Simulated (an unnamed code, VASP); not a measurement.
# Two plane-wave programs on Te2Mo

```
CELL_PARAMETERS angstrom
3.56336 0.00000 0.00000
-1.78168 3.08596 0.00000
0.00000 0.00000 14.72732
ATOMIC_POSITIONS crystal
Te 0.33333 0.66667 0.62850
Te 0.66667 0.33333 0.12850
Te 0.33333 0.66667 0.87150
Te 0.66667 0.33333 0.37150
Mo 0.33333 0.66667 0.25000
Mo 0.66667 0.33333 0.75000
```

Alike in both runs: task single point; functional PBE0; k mesh 6 × 6 × 2; occupations fermi-dirac, width 0.02 eV; no spin polarisation.

|  | VASP | unnamed code |
| --- | --- | --- |
| version | VASP 6.6.1 | unnamed code |
| potentials or method | VASP PAW PBE potentials, release 64 (Te, Mo_sv) | PAW plane waves |
| plane-wave cutoff (eV) | 520 | 420 |
| valence electrons in the cell | 52 | 92 |

The unnamed code gave:

```
gap on the k mesh at the Fermi level (eV)                     : 2.03
pressure (GPa)                                                : -2.6
traceless stress, the component that is largest in VASP (GPa) : 0.68
rms of the force components (eV/Å)                            : 0.138
```

**Question.** What did VASP give for the same quantities?

**Answer.** gap on the k mesh at the Fermi level (eV): 2.06; pressure (GPa): -2.9; traceless stress, the component that is largest in VASP (GPa): 0.72; rms of the force components (eV/Å): 0.147.

Atom by atom the forces differ by 0.009 eV/Å (rms over components). The functional is the same, so the differences come from potentials, cutoffs and numerics. VASP's potentials hold 52 valence electrons a cell and the unnamed code's 92, so a difference there can come from the potentials and not from the codes. The unnamed code's warnings: stress exchange threshold loose, stress scf threshold loose.

Neither program's run includes spin-orbit coupling.

Cost of the runs:

- unnamed code: 114 s of wall time on 2 threads of an Arm Neoverse V2, started by `dft run input.yaml --threads 2 --pin off --max-ram 5632MiB --backend cpu --events-out ev --progress --plain --runs-dir out`.

Each time is that of a single run on a shared host, so it is rough. A time includes anything else that the run computed. The unnamed code was a development build. These times show the scale of the cost.
